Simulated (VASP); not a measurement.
# NaCl (I4/mmm) in VASP: single point with PBE

Aim: the single point of NaCl with PBE.

Everything below comes from runs of VASP 6.6.1. Logs are shortened: lines on timing, memory, paths and dates and some standing lists are left out, and cuts for length are marked.

## 1. The cell of the first run

The structure is tetragonal, space group I4/mmm (No. 139). The conventional cell has a = 4.039 Å, b = 4.039 Å, c = 5.688 Å, α = 90.00°, β = 90.00°, γ = 90.00°. Within 3.7 Å of Na (site symmetry 4/mmm) lie 6 Cl at 2.84 to 2.86 Å. Within 3.7 Å of Cl (site symmetry 4/mmm) lie 6 Na at 2.84 to 2.86 Å.

## 2. Single point, PBE

Input file INCAR:

```
SYSTEM = NaCl
ALGO = Normal
EDIFF = 1E-6
ENCUT = 500
GGA = PE
GGA_COMPAT = .FALSE.
ISIF = 2
ISMEAR = 0
LASPH = .TRUE.
LCHARG = .TRUE.
LELF = .TRUE.
LREAL = .FALSE.
LVHAR = .TRUE.
LWAVE = .FALSE.
NBANDS = 22
NELM = 120
PREC = Accurate
SIGMA = 0.02
```

Input file KPOINTS:

```
k-points
0
G
  6 6 4
  0 0 0
```

Input file POSCAR:

```
NaCl
1.0
    4.0388524507      0.0000000000      0.0000000000
    0.0000000000      4.0388524507      0.0000000000
    0.0000000000      0.0000000000      5.6878334591
Na Cl
2 2
Direct
    0.0000000000      0.0000000000      0.0000000000
    0.5000000000      0.5000000000      0.5000000000
    0.5000000000      0.5000000000      0.0000000000
    0.0000000000      0.0000000000      0.5000000000
```

Potentials or basis: VASP PAW PBE potentials, release 64 (Na_pv, Cl).

Started as:

```bash
$ cat potpaw_PBE.64/Na_pv/POTCAR potpaw_PBE.64/Cl/POTCAR > POTCAR
$ mpirun -np 1 vasp_std > vasp.out
```

OUTCAR:

```text
SYSTEM = NaCl
   EDIFF = 1E-6
   ENCUT = 500
   GGA = PE
   ISIF = 2
   ISMEAR = 0
   LASPH = .TRUE.
   LREAL = .FALSE.
   NELM = 120
   PREC = Accurate

 ion  position               nearest neighbor table
   1  0.000  0.000  0.000-
   2  0.500  0.500  0.500-
   3  0.500  0.500  0.000-
   4  0.000  0.000  0.500-

  LATTYP: Found a simple tetragonal cell.
 ALAT       =     4.0388524507
 C/A-ratio  =     1.4082795865

  Lattice vectors:

 A1 = (   4.0388524507,   0.0000000000,   0.0000000000)
 A2 = (   0.0000000000,   4.0388524507,   0.0000000000)
 A3 = (   0.0000000000,   0.0000000000,   5.6878334591)

Analysis of symmetry for initial positions (statically):
=====================================================================
 Subroutine PRICEL returns following result:

  LATTYP: Found a body centered tetragonal cell.
 ALAT       =     4.0388524507
 C/A-ratio  =     1.4082795865

  Lattice vectors:

 A1 = (  -2.0194262254,  -2.0194262254,  -2.8439167296)
 A2 = (   2.0194262254,   2.0194262254,  -2.8439167295)
 A3 = (   2.0194262254,  -2.0194262254,   2.8439167296)

   2 primitive cells build up your supercell.

 Routine SETGRP: Setting up the symmetry group for a
 simple tetragonal supercell.

 Subroutine GETGRP returns: Found 16 space group operations
 (whereof 16 operations were pure point group operations)
 out of a pool of 16 trial point group operations.

The static configuration has the point symmetry D_4h.

Analysis of symmetry for dynamics (positions and initial velocities):
=====================================================================
 Subroutine PRICEL returns following result:

  LATTYP: Found a body centered tetragonal cell.
 ALAT       =     4.0388524507
 C/A-ratio  =     1.4082795865

  Lattice vectors:

 A1 = (  -2.0194262254,  -2.0194262254,  -2.8439167296)
 A2 = (   2.0194262254,   2.0194262254,  -2.8439167295)
 A3 = (   2.0194262254,  -2.0194262254,   2.8439167296)

   2 primitive cells build up your supercell.

 Routine SETGRP: Setting up the symmetry group for a
 simple tetragonal supercell.

[... 96 lines left out ...]
   ISTART =      0    job   : 0-new  1-cont  2-samecut
   ICHARG =      2    charge: 1-file 2-atom 10-const
   ISPIN  =      1    spin polarized calculation?
   LNONCOLLINEAR =      F non collinear calculations
   LSORBIT =      F    spin-orbit coupling
   LASPH  =      T    aspherical Exc in radial PAW
   ENCUT  =  500.0 eV  36.75 Ry    6.06 a.u.   7.36  7.36 10.37*2*pi/ulx,y,z
   NELM   =    120;   NELMIN=  2; NELMDL= -5     # of ELM steps
   EDIFF  = 0.1E-05   stopping-criterion for ELM
   LREAL  =      F    real-space projection
   EDIFFG = 0.1E-04   stopping-criterion for IOM
   NSW    =      0    number of steps for IOM
   IBRION =     -1    ionic relax: 0-MD 1-quasi-New 2-CG
   NFREE  =      0    steps in history (QN), initial steepest desc. (CG)
   ISIF   =      2    stress and relaxation
   ISYM   =      2    0-nonsym 1-usesym 2-fastsym
   POTIM  = 0.5000    time-step for ionic-motion
   TEBEG  =    0.0;   TEEND  =   0.0 temperature during run
   PSTRESS=    0.0 pullay stress
   NELECT =      28.0000    total number of electrons
   NUPDOWN=      -1.0000    fix difference up-down
   EMIN   =  10.00;   EMAX   =-10.00  energy-range for DOS
   EFERMI =   0.00;   METHOD = LEGACY
   ISMEAR =     0;   SIGMA  =   0.02  broadening in eV -4-tet -1-fermi 0-gaus
   EFERMI_NEDOS =   21; number of points for ismear=-14 and -15
   IALGO  =     38    algorithm
   IMIX   =      4    mixing-type and parameters
     AMIX     =   0.40;   BMIX     =  1.00
     AMIX_MAG =   1.60;   BMIX_MAG =  1.00
  volume/ion in A,a.u.               =      23.20       156.53
  Fermi-wavevector in a.u.,A,eV,Ry     =   1.098095  2.075099 16.406075  1.205813
  Thomas-Fermi vector in A             =   2.234466
   LORBIT       =      0    0 simple, 1 ext, 2 COOP (PROOUT), +10 PAW based schemes
   GGA     = PE    functional components
   LHFCALC =     F    Hartree Fock is set to
   AEXX    =    0.0000 exact exchange contribution
   IVDW    =     0    specifies the selected vdW correction
   LEPSILON=     F    determine dielectric tensor
   LRPA    =     F    only Hartree local field effects (RPA)
 non-spin polarized calculation
 Gauss-broadening in eV      SIGMA  =   0.02
  energy-cutoff  :      500.00
  volume of cell :       92.78
 maximum number of plane-waves:      2397
 NGX is ok and might be reduce to    30

 number of electron      27.9999965 magnetization

 Free energy of the ion-electron system (eV)
  ---------------------------------------------------
  ext. energy  EPLUGINS =         0.00000000
  ---------------------------------------------------
  free energy    TOTEN  =       -13.55522938 eV

  energy without entropy =      -13.55522938  energy(sigma->0) =      -13.55522938

 E-fermi :  -0.7340     XC(G=0):  -8.0232

 val. band max:       -0.9209949503   @ k =   0.0000   0.0000   0.0000
 cond. band min:       4.0575379983   @ k =   0.0000   0.0000   0.0000
 fundamental gap:      4.9785329486
 Fermi energy:        -0.7339911664

 k-point     1 :       0.0000    0.0000    0.0000
  band No.  band energies     occupation
      1     -21.8249      2.00000
      2     -21.8153      2.00000
      3     -21.8153      2.00000
      4     -21.8083      2.00000
      5     -21.8083      2.00000
      6     -21.8076      2.00000
[... 589 lines left out ...]
     21       9.9872      0.00000
     22       9.9872      0.00000

 [... further k-points ...]

------------------------ aborting loop because EDIFF is reached ----------------------------------------

  FORCE on cell =-STRESS in cart. coord.  units (eV):
  Direction    XX          YY          ZZ          XY          YZ          ZX
  --------------------------------------------------------------------------------------
  -------------------------------------------------------------------------------------
  Total       -0.1112535     -0.1112535     -0.0258224      0.0000000      0.0000000     -0.0000000
  in kB       -1.9211505     -1.9211505     -0.4459075      0.0000000      0.0000000     -0.0000000
  external PRESSURE =      -1.4294028 kB  Pullay stress =       0.0000000 kB

 VOLUME and BASIS-vectors are now :
 -----------------------------------------------------------------------------
  energy-cutoff  :      500.00
  volume of cell :       92.78
      direct lattice vectors                 reciprocal lattice vectors
     4.038852451  0.000000000  0.000000000     0.247595081  0.000000000  0.000000000
     0.000000000  4.038852451  0.000000000     0.000000000  0.247595081  0.000000000
     0.000000000  0.000000000  5.687833459     0.000000000  0.000000000  0.175813868

 POSITION                                       TOTAL-FORCE (eV/Angst)
 -----------------------------------------------------------------------------------
      0.00000      0.00000      0.00000         0.000000      0.000000     -0.000000
      2.01943      2.01943      2.84392        -0.000000     -0.000000      0.000000
      2.01943      2.01943      0.00000         0.000000      0.000000     -0.000000
      0.00000      0.00000      2.84392         0.000000      0.000000     -0.000000
 -----------------------------------------------------------------------------------
    total drift:                                0.000000      0.000000      0.000000

  FREE ENERGIE OF THE ION-ELECTRON SYSTEM (eV)
  ---------------------------------------------------
  free  energy   TOTEN  =       -13.5552293773 eV

  energy  without entropy=      -13.5552293773  energy(sigma->0) =      -13.55522938
```

stdout:

```text
POSCAR found type information on POSCAR NaCl
 POSCAR found :  2 types and       4 ions
 scaLAPACK will be used
 LDA part: xc-table for (Slater+PW92), standard interpolation
 POSCAR, INCAR and KPOINTS ok, starting setup
 FFT: planning ... GRIDC
 FFT: planning ... GRID_SOFT
 FFT: planning ... GRID
 WAVECAR not read
 entering main loop
```

Run time: 48 s. Hardware: 1 thread of Intel Xeon (Emerald Rapids), shared host; peak memory 0.2 GiB.

What came out:

```yaml
Free_energy: -13.5552 eV
Pressure: -0.1 GPa
Band_gap_on_the_k_mesh: 4.98 eV
```
